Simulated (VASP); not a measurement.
Rh:

```
CELL_PARAMETERS angstrom
-2.34940 2.34940 1.28164
2.34940 -2.34940 1.28164
2.34940 2.34940 -1.28164
ATOMIC_POSITIONS crystal
Rh 0.00000 0.00000 0.00000
Rh 0.75000 0.25000 0.50000
```

| Item | Value |
| --- | --- |
| Program | VASP 6.6.1 |
| Task | relaxation of cell and atoms |
| Functional | r2SCAN |
| Potentials or basis | VASP PAW PBE potentials, release 64 (Rh_sv_GW) |
| Cutoff | 680 eV |
| k mesh | 8 × 8 × 8 |
| Occupations | gaussian, width 0.1 eV |
| Spin | no spin polarisation |

At the start: pressure 19.5 GPa; volume 14.15 Å³/atom.

Question: Where does the relaxation end?

Answer: Over 6 steps the energy falls by 74.3 meV/atom and the volume is 15.21 Å³/atom (+7.5 %); space group I4_1/amd (No. 141, to 0.1 Å) before and after.

Step by step:
| step | energy change (eV) | largest force (eV/Å) | pressure (GPa) | volume (Å³) |
| --- | --- | --- | --- | --- |
| 1 | 0.0000 | 0.0000 | 19.53 | 28.30 |
| 2 | 0.3587 | 0.0000 | -25.30 | 35.93 |
| 3 | -0.1377 | 0.0000 | -2.00 | 30.68 |
| 4 | -0.1382 | 0.0000 | -1.10 | 30.55 |
| 5 | -0.1480 | 0.0000 | 0.52 | 30.39 |
| 6 | -0.1485 | 0.0000 | 0.17 | 30.42 |

Final structure:
```yaml
crystal:
  lattice:
    - [-2.37530, 2.37530, 1.34811]
    - [2.37530, -2.37530, 1.34811]
    - [2.37530, 2.37530, -1.34811]
  atoms:
    - { symbol: Rh, position: [0.00000, 0.00000, 0.00000] }
    - { symbol: Rh, position: [0.75000, 0.25000, 0.50000] }
```

Caveat: the PAW data sets were made with another functional, which shifts forces and pressure a little.

Timing: the r2SCAN cell relaxation behind this (2 atoms in its input) took 18 min on one MPI rank of Intel Xeon 6975P-C (Granite Rapids). The command was `mpirun -np 1 vasp_std > vasp.out`. The host was shared with other jobs, which can slow a run.
